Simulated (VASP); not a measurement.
# PbS2 (I4/mcm) in VASP: further runs, part 2 of 2

VASP 6.6.1.

## Step 3: Single point, LDA

This run uses another cell than the first one, of 25.71 Å³/atom.

Input file INCAR:

```
SYSTEM = PbS2
PREC = Accurate ; ENCUT = 520
EDIFF = 1E-7 ; ISMEAR = -1
SIGMA = 0.1 ; LREAL = .FALSE.
LASPH = .TRUE. ; NELM = 60
ALGO = Normal ; ISIF = 2
LWAVE = .FALSE. ; LCHARG = .FALSE.
NBANDS = 35
```

Input file KPOINTS:

```
regular mesh
0
G
  6 6 6
  0 0 0
```

Input file POSCAR:

```
PbS2
1.0
   -3.1548719385      3.1548719385      3.8747354033
    3.1548719385     -3.1548719385      3.8747354033
    3.1548719385      3.1548719385     -3.8747354033
Pb S
2 4
Direct
    0.7500000000      0.7500000000      0.0000000000
    0.2500000000      0.2500000000      0.0000000000
    0.1190319700      0.6190319700      0.7380639500
    0.8809680200      0.3809680300      0.2619360500
    0.6190319700      0.8809680200      0.5000000000
    0.3809680300      0.1190319700      0.5000000000
```

Potentials or basis: VASP PAW LDA potentials, release 64 (Pb_d, S).

Run with:

```console
$ cat potpaw_LDA.64/Pb_d/POTCAR potpaw_LDA.64/S/POTCAR > POTCAR
$ mpirun -np 1 vasp_std > vasp.out
```

OUTCAR:

```text
SYSTEM = PbS2
   PREC = Accurate
   ENCUT = 520
   EDIFF = 1E-7
   ISMEAR = -1
   LREAL = .FALSE.
   LASPH = .TRUE.
   NELM = 60
   ISIF = 2

 ion  position               nearest neighbor table
   1  0.750  0.750  0.000-   4 3.18   5 3.18   3 3.18   6 3.18   6 3.18   3 3.18   5 3.18   4 3.18
                             2 3.87   2 3.87
   2  0.250  0.250  0.000-   4 3.18   5 3.18   3 3.18   6 3.18   6 3.18   3 3.18   5 3.18   4 3.18
                             1 3.87   1 3.87
   3  0.119  0.619  0.738-   4 2.12   2 3.18   1 3.18   2 3.18   1 3.18
   4  0.881  0.381  0.262-   3 2.12   2 3.18   1 3.18   1 3.18   2 3.18
   5  0.619  0.881  0.500-   6 2.12   1 3.18   2 3.18   1 3.18   2 3.18
   6  0.381  0.119  0.500-   5 2.12   2 3.18   1 3.18   2 3.18   1 3.18

  LATTYP: Found a body centered tetragonal cell.
 ALAT       =     6.3097438770
 C/A-ratio  =     1.2281751776

  Lattice vectors:

 A1 = (  -3.1548719385,   3.1548719385,   3.8747354033)
 A2 = (   3.1548719385,  -3.1548719385,   3.8747354033)
 A3 = (   3.1548719385,   3.1548719385,  -3.8747354033)

Analysis of symmetry for initial positions (statically):
=====================================================================
 Subroutine PRICEL returns:
 Original cell was already a primitive cell.

 Routine SETGRP: Setting up the symmetry group for a
 body centered tetragonal supercell.

 Subroutine GETGRP returns: Found 16 space group operations
 (whereof  8 operations were pure point group operations)
 out of a pool of 16 trial point group operations.

The static configuration has the point symmetry C_4h.
 The point group associated with its full space group is D_4h.

Analysis of symmetry for dynamics (positions and initial velocities):
=====================================================================
 Subroutine PRICEL returns:
 Original cell was already a primitive cell.

 Routine SETGRP: Setting up the symmetry group for a
 body centered tetragonal supercell.

 Subroutine GETGRP returns: Found 16 space group operations
 (whereof  8 operations were pure point group operations)
 out of a pool of 16 trial point group operations.

The dynamic configuration has the point symmetry C_4h.
 The point group associated with its full space group is D_4h.

 Subroutine INISYM returns: Found 16 space group operations
 (whereof  8 operations are pure point group operations),
 and found     1 'primitive' translations

----------------------------------------------------------------------------------------

                                     Primitive cell

  volume of cell :     154.2643

  direct lattice vectors                    reciprocal lattice vectors
    -3.154871938  3.154871938  3.874735403     0.000000000  0.158485038  0.129041069
     3.154871938 -3.154871938  3.874735403     0.158485038  0.000000000  0.129041069
     3.154871938  3.154871938 -3.874735403     0.158485038  0.158485038  0.000000000

  length of vectors
     5.909315387  5.909315387  5.909315387     0.204374913  0.204374913  0.224131691

  position of ions in fractional coordinates (direct lattice)
     0.750000000  0.750000000  0.000000000
     0.250000000  0.250000000  0.000000000
     0.119031970  0.619031970  0.738063950
     0.880968020  0.380968030  0.261936050
     0.619031970  0.880968020  0.500000000
[... 33 lines left out ...]
 ===========================================

 Found     30 irreducible k-points:

 Following reciprocal coordinates:
            Coordinates               Weight
  0.000000  0.000000  0.000000      1.000000
  0.166667  0.000000 -0.000000      8.000000
  0.333333 -0.000000  0.000000      8.000000
  0.500000  0.000000 -0.000000      4.000000
  0.166667  0.166667 -0.000000      8.000000
  0.333333  0.166667  0.000000     16.000000
[... 16 lines left out ...]
 -0.333333 -0.333333  0.166667      8.000000
 -0.166667 -0.333333  0.166667      8.000000
 [... further k-points ...]
   k-points           NKPTS =     30   k-points in BZ     NKDIM =     30   number of bands    NBANDS=     35
   number of dos      NEDOS =    301   number of ions     NIONS =      6
   total plane-waves  NPLWV = 110592
   dimension x,y,z NGX =    48 NGY =   48 NGZ =   48
   dimension x,y,z NGXF=    96 NGYF=   96 NGZF=   96
   ions per type =               2   4
   NGX,Y,Z   is equivalent  to a cutoff of  13.50, 13.50, 13.50 a.u.
   NGXF,Y,Z  is equivalent  to a cutoff of  27.01, 27.01, 27.01 a.u.
 SYSTEM =  PbS2
   PREC   = accura    normal or accurate (medium, high low for compatibility)
   ISTART =      0    job   : 0-new  1-cont  2-samecut
   ICHARG =      2    charge: 1-file 2-atom 10-const
   ISPIN  =      1    spin polarized calculation?
   LNONCOLLINEAR =      F non collinear calculations
   LSORBIT =      F    spin-orbit coupling
   LASPH  =      T    aspherical Exc in radial PAW
   ENCUT  =  520.0 eV  38.22 Ry    6.18 a.u.  10.99 10.99 10.99*2*pi/ulx,y,z
   NELM   =     60;   NELMIN=  2; NELMDL= -5     # of ELM steps
   EDIFF  = 0.1E-06   stopping-criterion for ELM
   LREAL  =      F    real-space projection
   EDIFFG = 0.1E-05   stopping-criterion for IOM
   NSW    =      0    number of steps for IOM
   IBRION =     -1    ionic relax: 0-MD 1-quasi-New 2-CG
   NFREE  =      0    steps in history (QN), initial steepest desc. (CG)
   ISIF   =      2    stress and relaxation
   ISYM   =      2    0-nonsym 1-usesym 2-fastsym
   POTIM  = 0.5000    time-step for ionic-motion
   TEBEG  =    0.0;   TEEND  =   0.0 temperature during run
   PSTRESS=    0.0 pullay stress
   NELECT =      52.0000    total number of electrons
   NUPDOWN=      -1.0000    fix difference up-down
   EMIN   =  10.00;   EMAX   =-10.00  energy-range for DOS
   EFERMI =   0.00;   METHOD = LEGACY
   ISMEAR =    -1;   SIGMA  =   0.10  broadening in eV -4-tet -1-fermi 0-gaus
   EFERMI_NEDOS =   21; number of points for ismear=-14 and -15
   IALGO  =     38    algorithm
   IMIX   =      4    mixing-type and parameters
     AMIX     =   0.40;   BMIX     =  1.00
     AMIX_MAG =   1.60;   BMIX_MAG =  1.00
  volume/ion in A,a.u.               =      25.71       173.50
  Fermi-wavevector in a.u.,A,eV,Ry     =   1.139342  2.153044 17.661725  1.298100
  Thomas-Fermi vector in A             =   2.276046
   LORBIT       =      0    0 simple, 1 ext, 2 COOP (PROOUT), +10 PAW based schemes
   GGA     = CA    functional components
   LHFCALC =     F    Hartree Fock is set to
   AEXX    =    0.0000 exact exchange contribution
   IVDW    =     0    specifies the selected vdW correction
   LEPSILON=     F    determine dielectric tensor
   LRPA    =     F    only Hartree local field effects (RPA)
 non-spin polarized calculation
  energy-cutoff  :      520.00
  volume of cell :      154.26
 maximum number of plane-waves:      4194
 NGX is ok and might be reduce to    48

 number of electron      51.9999995 magnetization

 Free energy of the ion-electron system (eV)
  ---------------------------------------------------
  ext. energy  EPLUGINS =         0.00000000
  ---------------------------------------------------
  free energy    TOTEN  =       -28.71023092 eV

  energy without entropy =      -28.70110303  energy(sigma->0) =      -28.70566697

 E-fermi :   4.8996     XC(G=0):  -9.7461

 val. band max:        4.8130984313   @ k =   0.5000   0.5000   0.5000
 cond. band min:       5.0178419954   @ k =   0.5000   0.5000   0.3333
 fundamental gap:      0.2047435641
 Fermi energy:         4.8996156824

 k-point     1 :       0.0000    0.0000    0.0000
  band No.  band energies     occupation
      1     -12.3039      2.00000
      2     -12.2837      2.00000
      3     -12.2837      2.00000
      4     -12.2562      2.00000
      5     -12.2281      2.00000
      6     -12.2171      2.00000
[... 901 lines left out ...]
     34       9.0744      0.00000
     35      10.5285      0.00000

 [... further k-points ...]
[... 5 lines left out ...]
  --------------------------------------------------------------------------------------
  -------------------------------------------------------------------------------------
  Total       -7.4344790     -7.4344790     -6.0335188      0.0000000      0.0000000     -0.0000000
  in kB      -77.2139215    -77.2139215    -62.6636574      0.0000000      0.0000000     -0.0000000
  external PRESSURE =     -72.3638335 kB  Pullay stress =       0.0000000 kB

 VOLUME and BASIS-vectors are now :
 -----------------------------------------------------------------------------
  energy-cutoff  :      520.00
  volume of cell :      154.26
      direct lattice vectors                 reciprocal lattice vectors
    -3.154871938  3.154871938  3.874735403     0.000000000  0.158485038  0.129041069
     3.154871938 -3.154871938  3.874735403     0.158485038  0.000000000  0.129041069
     3.154871938  3.154871938 -3.874735403     0.158485038  0.158485038  0.000000000

 POSITION                                       TOTAL-FORCE (eV/Angst)
 -----------------------------------------------------------------------------------
      0.00000      0.00000      5.81210         0.000000     -0.000000      0.000000
      0.00000      0.00000      1.93737         0.000000     -0.000000      0.000000
      3.90593      0.75106     -0.00000        -0.273680     -0.273680      0.000000
     -0.75106      2.40381      3.87474         0.273680      0.273680     -0.000000
      2.40381      0.75106      3.87474         0.273680     -0.273680      0.000000
      0.75106      2.40381      0.00000        -0.273680      0.273680      0.000000
 -----------------------------------------------------------------------------------
    total drift:                               -0.000000      0.000000      0.000044

  FREE ENERGIE OF THE ION-ELECTRON SYSTEM (eV)
  ---------------------------------------------------
  free  energy   TOTEN  =       -28.7102309183 eV

  energy  without entropy=      -28.7011030300  energy(sigma->0) =      -28.70566697
```

OSZICAR:

```text
N       E                     dE             d eps       ncg     rms          rms(c)
DAV:   1     0.531282115112E+03    0.53128E+03   -0.23482E+04  2100   0.150E+03
DAV:   2     0.430733837756E+02   -0.48821E+03   -0.46908E+03  2157   0.391E+02
DAV:   3    -0.258167300508E+02   -0.68890E+02   -0.66717E+02  2860   0.162E+02
DAV:   4    -0.294704702460E+02   -0.36537E+01   -0.36165E+01  2528   0.379E+01
DAV:   5    -0.296246178881E+02   -0.15415E+00   -0.15400E+00  2869   0.846E+00    0.124E+01
DAV:   6    -0.287899268791E+02    0.83469E+00   -0.12495E+00  2968   0.824E+00    0.723E+00
DAV:   7    -0.287198714240E+02    0.70055E-01   -0.40875E-01  2397   0.270E+00    0.312E+00
DAV:   8    -0.287120778033E+02    0.77936E-02   -0.81092E-02  2820   0.200E+00    0.813E-01
DAV:   9    -0.287101714833E+02    0.19063E-02   -0.89012E-03  2730   0.672E-01    0.134E-01
DAV:  10    -0.287102138871E+02   -0.42404E-04   -0.10087E-03  2465   0.143E-01    0.659E-02
DAV:  11    -0.287102450158E+02   -0.31129E-04   -0.21600E-04  2916   0.961E-02    0.604E-02
DAV:  12    -0.287102304115E+02    0.14604E-04   -0.59752E-05  2973   0.536E-02    0.104E-02
DAV:  13    -0.287102309265E+02   -0.51501E-06   -0.51639E-06  2288   0.126E-02    0.673E-03
DAV:  14    -0.287102309183E+02    0.82355E-08   -0.59756E-07  2408   0.408E-03
   1 F= -.28710231E+02 E0= -.28705667E+02  d E =-.912789E-02
```

It took 3.4 min on 1 thread of Intel Xeon 8481C, shared host; peak memory 0.33 GiB.

What came out:

- Free energy: -28.7102 eV
- Pressure: -7.2 GPa
- Largest force: 0.387 eV/Å
- Band gap on the k mesh: 0.20 eV (least direct gap 0.53 eV)

Forces on the atoms (eV/Å):
```
Pb   0.000  0.000  0.000
Pb   0.000  0.000  0.000
S   -0.274 -0.274  0.000
S    0.274  0.274  0.000
S    0.274 -0.274  0.000
S   -0.274  0.274  0.000
```

Caveat: the cell stands under tension; spin-orbit coupling is left out, which moves the levels of the heavy elements.
